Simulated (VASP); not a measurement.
**Li2O: single point with PBE**

Crystal: Li2O.

```
Li O
1.0
     0.00000    2.37459    2.18462
     2.37459    0.00000    2.18462
     2.37459    2.37459    0.00000
Li O
2 1
Direct
  0.25000 0.25000 0.25000
  0.75000 0.75000 0.75000
  0.00000 0.00000 0.00000
```

This cell differs from its parent crystal: ratio of the length along z to the lengths across it x 0.92, volume and fractional coordinates fixed.

```yaml
Program: VASP 6.6.1
Task: single point
Functional: PBE
Potentials_or_basis: VASP PAW PBE potentials, release 64 (Li_sv, O)
Cutoff: 750 eV
k_mesh: 10 × 10 × 10
Occupations: gaussian, width 0.05 eV
Spin: no spin polarisation
```

| Property | Result |
| --- | --- |
| Pressure | 0.0 GPa |
| Band gap on the k mesh | 4.71 eV (least direct gap 5.13 eV) |

Stress tensor (GPa, compression positive):
```
-4.90  0.00  0.00
 0.00 -4.90  0.00
 0.00  0.00  9.75
```

Levels at points of the mesh, in eV from the valence-band top:
```csv
k point,band 4,band 5,band 6,band 7,band 8,band 9
"(0.00, 0.00, 0.00)",-0.22,-0.22,0.00,5.13,11.30,12.08
"(0.50, 0.00, 0.00)",-2.92,-0.79,-0.39,9.09,9.52,11.35
"(0.50, 0.50, 0.00)",-1.81,-1.81,-1.58,4.71,13.11,13.11
"(0.50, 0.00, 0.50)",-1.83,-1.38,-1.35,4.92,12.62,14.10
```

It used 40 s of CPU time on 1 thread of Intel Xeon 8259CL (shared host).

Caveat: the stress differs along the axes, from -5 to 10 GPa. A k mesh can miss the band edges.
